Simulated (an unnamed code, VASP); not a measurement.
# Cd3SeS2 in VASP and in the unnamed code

```
Cd Se S
1.0
    -2.12758    2.12758    9.01573
     2.12758   -2.12758    9.01573
     2.12758    2.12758   -9.01573
Cd Se S
3 1 2
Direct
  0.83888 0.83888 0.00000
  0.50000 0.50000 0.00000
  0.16112 0.16112 0.00000
  0.25000 0.75000 0.50000
  0.58045 0.08045 0.50000
  0.91955 0.41955 0.50000
```

Alike in both runs: task single point; functional PBE; k mesh 10 × 10 × 10; occupations gaussian, width 0.02 eV; no spin polarisation.

|  | VASP | unnamed code |
| --- | --- | --- |
| version | VASP 6.6.1 | unnamed code |
| potentials or method | VASP PAW PBE potentials, release 64 (Cd, Se, S) | scalar-relativistic, plane waves, PAW |
| plane-wave cutoff (eV) | 520 | 420 |
| valence electrons in the cell | 54 | 88 |

|  | VASP | unnamed code | unnamed code less VASP |
| --- | --- | --- | --- |
| gap on the k mesh at the Fermi level (eV) | 0.80 | 0.80 | 0.000 |
| least direct gap on the mesh (eV) | 0.80 | 0.80 | 0.000 |
| pressure (GPa) | 0.3 | 0.0 | -0.28 |

With one functional, cell and mesh, what is left measures potentials, basis and numerics. VASP's potentials hold 54 valence electrons a cell and the unnamed code's 88, so a difference there can come from the potentials and not from the codes.

Run times:

- unnamed code: 52 s of wall time on 4 threads of an Intel Xeon 6975P-C (Granite Rapids), started by `dft run input.yaml --threads 4 --pin off --max-ram 8192MiB --backend cpu --events-out ev --progress --plain --runs-dir out`.

Each time is that of a single run on a host shared with other jobs, which can slow it. A run may also have computed things that aren't shown. The unnamed code was a development build.
